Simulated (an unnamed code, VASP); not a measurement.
**Two plane-wave programs on BaZnSbF**

```
Ba Zn Sb F
1.0
     4.43835    0.00000    0.00000
     0.00000    4.43835    0.00000
     0.00000    0.00000    9.77891
Ba Zn Sb F
2 2 2 2
Direct
  0.00000 0.50000 0.35079
  0.50000 0.00000 0.64921
  0.50000 0.50000 0.00000
  0.00000 0.00000 0.00000
  0.50000 0.00000 0.16604
  0.00000 0.50000 0.83396
  0.50000 0.50000 0.50000
  0.00000 0.00000 0.50000
```

Alike in both runs: task single point; functional PBE; k mesh 8 × 8 × 4; occupations gaussian, width 0.1 eV; no spin polarisation.

|  | VASP | unnamed code |
| --- | --- | --- |
| version | VASP 6.6.1 | unnamed code |
| potentials or method | VASP PAW PBE potentials, release 64 (Ba_sv, Zn, Sb, F) | scalar-relativistic, plane waves, PAW |
| plane-wave cutoff (eV) | 520 | 420 |
| valence electrons in the cell | 68 | 88 |

VASP gave:

- gap on the k mesh at the Fermi level (eV): none
- pressure (GPa): 2.0
- traceless stress, the component that is largest in VASP (GPa): -0.09
- rms of the force components (eV/Å): 0.079

Task: Estimate the unnamed code's values.

Result: gap on the k mesh at the Fermi level (eV): none; pressure (GPa): 1.4; traceless stress, the component that is largest in VASP (GPa): -0.05; rms of the force components (eV/Å): 0.056.

Atom by atom the forces differ by 0.033 eV/Å (rms over components). A gap of «none» marks a metal or a gap that the smearing closes. VASP's potentials hold 68 valence electrons a cell and the unnamed code's 88, so a difference there can come from the potentials and not from the codes.

Spin-orbit coupling is off throughout.

Run times:

|  | VASP | unnamed code |
| --- | --- | --- |
| wall time | not given | 52 s |
| run on | 1 core | 1 thread |
| processor | Intel Xeon Platinum 8259CL (Skylake/Cascade Lake) | Intel Xeon at 2.7 GHz |
| launch command | `mpirun -np 1 vasp_std > vasp.out` | `dft run input.yaml --threads 1 --pin off --max-ram 2560MiB --backend cpu --events-out ev --progress --plain --runs-dir out` |

Each time is that of a single run on a shared host, so it is rough. A time includes anything else that the run computed. The unnamed code was a development build. These times show the scale of the cost.
